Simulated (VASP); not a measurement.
Set up this calculation in VASP 6.6.1, as the native input.

| Quantity | Value |
| --- | --- |
| Task | single point |
| Functional | PBEsol |
| Potentials or basis | VASP PAW PBE potentials, release 64 (Mn_pv, Sb) |
| Cutoff | 520 eV |
| k mesh | 9 × 9 × 5 |
| Occupations | fermi-dirac, width 0.1 eV |
| Spin | collinear spin, ferromagnetic start |
| Starting moments | [4.0, 4.0, 0.0, 0.0] μB |
| Dipole correction | no |
| Further INCAR settings | ALGO = Normal; EDIFF = 1e-07; NBANDS = 30 |

The structure of MnSb lies in POSCAR:

```
MnSb
1.0
    4.1500000000      0.0000000000      0.0000000000
   -2.0750000000      3.5940054257      0.0000000000
    0.0000000000      0.0000000000      5.7800000000
Mn Sb
2 2
Direct
    0.0000000000      0.0000000000      0.0000000000
    0.0000000000      0.0000000000      0.5000000000
    0.3333333333      0.6666666667      0.2500000000
    0.6666666667      0.3333333333      0.7500000000
```

The input as run:

INCAR

```
SYSTEM = MnSb
PREC = Accurate
ENCUT = 520
EDIFF = 1E-7
ISMEAR = -1
SIGMA = 0.1
LREAL = .False.
LASPH = .True.
NELM = 150
ALGO = Normal
ISIF = 2
LWAVE = .False.
LCHARG = .False.
ISPIN = 2
MAGMOM = 4 4 0 0
LORBIT = 11
LMAXMIX = 4
GGA = PS
NBANDS = 30
```

KPOINTS

```
regular mesh
0
Gamma
  9 9 5
  0 0 0
```

Potentials or basis: VASP PAW PBE potentials, release 64 (Mn_pv, Sb).

Command:

```sh
$ cat potpaw_PBE.64/Mn_pv/POTCAR potpaw_PBE.64/Sb/POTCAR > POTCAR
$ mpirun -np 1 vasp_std > vasp.out
```

Results of the run:

The pressure is -7.0 GPa. The net moment is 6.70 μB per cell. The site moments are Mn +3.38; Sb -0.12 μB and the valence electrons inside the program's atomic spheres are Mn 11.52; Sb 2.44.

Caveat: the cell stands under tension; the PAW data sets were made with another functional, which shifts forces and pressure a little; the run started ferromagnetic, and an antiferromagnetic order may lie lower in energy.

Wall time 3.2 min on 1 thread of Intel(R) Xeon(R) Platinum 8375C CPU @ 2.90GHz (Ice Lake), with other jobs on the host, peak memory 0.33 GiB.
